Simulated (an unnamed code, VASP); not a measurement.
Zr3Si in VASP and in the unnamed code

```
CELL_PARAMETERS angstrom
6.09833 0.00000 0.00000
-3.04917 5.28131 0.00000
0.00000 0.00000 4.94702
ATOMIC_POSITIONS crystal
Zr 0.34523 0.17262 0.75000
Zr 0.82738 0.17262 0.75000
Zr 0.82738 0.65477 0.75000
Zr 0.65477 0.82738 0.25000
Zr 0.17262 0.82738 0.25000
Zr 0.17262 0.34523 0.25000
Si 0.66667 0.33333 0.25000
Si 0.33333 0.66667 0.75000
```

Alike in both runs: functional r2SCAN; k mesh 6 × 6 × 8; occupations gaussian, width 0.1 eV; no spin polarisation.

The unnamed code relaxed the structure, and its values are those at the end. VASP's run is a single point on that final structure, the one shown.

|  | VASP | unnamed code |
| --- | --- | --- |
| version | VASP 6.6.1 | unnamed code |
| potentials or method | VASP PAW PBE potentials, release 64 (Zr_sv, Si) | scalar-relativistic, plane waves, PAW |
| plane-wave cutoff (eV) | 520 | 500 |
| valence electrons in the cell | 80 | 80 |

```tsv
	VASP	unnamed code	unnamed code less VASP
gap on the k mesh at the Fermi level (eV)	none	none	-
pressure (GPa)	0.0	0.0	-0.02
rms of the force components (eV/Å)	0.005	0.000	-0.0052
```

VASP's potentials were made for PBE, not for r2SCAN. A gap of «none» marks a metal or a gap that the smearing closes.

Cost of the runs:

|  | VASP | unnamed code |
| --- | --- | --- |
| wall time | not given | 92 s |
| run on | 1 core | 2 threads |
| processor | virtual AMD Turin | virtual AMD Turin (Zen 5) |
| launch command | `mpirun -np 1 vasp_std > vasp.out` | `dft run input.yaml --threads 2 --pin off --max-ram 5120MiB --backend cpu --events-out ev --progress --plain --runs-dir out` |

Each time is that of a single run on a host shared with other jobs, which can slow it. The unnamed code's time covers its whole relaxation, of 6 steps. The unnamed code was a development build. These times show the scale of the cost.
